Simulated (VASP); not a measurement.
Wanted: the native input for a VASP 6.6.1 run.

- Task: single point
- Functional: PBEsol
- Potentials or basis: VASP PAW PBE potentials, release 64 (As)
- Cutoff: 520 eV
- k mesh: 18 × 18 × 18
- Occupations: gaussian, width 0.15 eV
- Spin: no spin polarisation
- Dipole correction: no
- Further INCAR settings: ALGO = Normal; EDIFF = 1e-07; NBANDS = 12

The structure of As lies in POSCAR:

```
As
1.0
    1.8233569738      1.0527156396      3.4334834500
   -1.8233569738      1.0527156396      3.4334834500
    0.0000000000     -2.1054312793      3.4334834500
As
2
Direct
    0.2275400000      0.2275400000      0.2275400000
    0.7724600000      0.7724600000      0.7724600000
```

This cell differs from its parent crystal: strain -0.030 along x and y, -0.015 along z.

These files were run (other wordings do the same):

INCAR

```
  PREC = Accurate
  ENCUT = 520
  EDIFF = 1E-7
  ISMEAR = 0
  SIGMA = 0.15
  LREAL = False
  LASPH = True
  NELM = 100
  ALGO = Normal
  ISIF = 2
  LWAVE = False
  LCHARG = False
  GGA = PS
  NBANDS = 12
```

KPOINTS

```
Automatic mesh
0
Gamma
  18 18 18
```

Potentials or basis: VASP PAW PBE potentials, release 64 (As).

Command:

```sh
$ cat potpaw_PBE.64/As/POTCAR > POTCAR
$ mpirun -np 1 vasp_std > vasp.out
```

It gave:

- Pressure: 8.0 GPa
- Largest force: 0.815 eV/Å
- Band gap on the k mesh: zero (bands 5 and 6 overlap by 0.67 eV)

Caveat: the cell differs from its parent crystal (strain -0.030 along x and y, -0.015 along z); the cell stands under pressure; the PAW data sets were made with another functional, which shifts forces and pressure a little.

Wall time 95 s on 1 thread of Intel(R) Xeon(R) 6975P-C (Granite Rapids), on a shared host, peak memory 0.35 GiB.
